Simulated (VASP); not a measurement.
Input of a VASP 6.6.1 run:

The input INCAR:

```
SYSTEM = Sr
PREC = Accurate
ENCUT = 520
EDIFF = 1E-6
ISMEAR = 0
SIGMA = 0.15
LREAL = .FALSE.
LASPH = .TRUE.
NELM = 80
ALGO = Normal
ISIF = 2
LWAVE = .FALSE.
LCHARG = .FALSE.
GGA = PE
NBANDS = 11
```

Contents of KPOINTS:

```
regular mesh
0
G
  14 14 14
  0 0 0
```

Contents of POSCAR:

```
Sr
1.0
    0.0000000000      2.7989620000      2.9206560000
    2.7989620000      0.0000000000      2.9206560000
    2.7989620000      2.7989620000      0.0000000000
Sr
1
Direct
    0.0000000000      0.0000000000      0.0000000000
```

Potentials or basis: VASP PAW PBE potentials, release 64 (Sr_sv).

The run is started by

```bash
$ cat potpaw_PBE.64/Sr_sv/POTCAR > POTCAR
$ mpirun -np 1 vasp_std > vasp.out
```

Task: Estimate the pressure.

Result: 2.9 GPa.

Stress tensor (GPa, compression positive):
```
2.98 0.00 0.00
0.00 2.98 0.00
0.00 0.00 2.72
```

Caveat: the cell differs from its parent crystal (strain -0.080 along x and y, -0.040 along z).

Cost: the PBE single point behind this needed 3.7 min of wall time on one MPI rank of Intel Xeon 8259CL. The host was shared with other jobs.
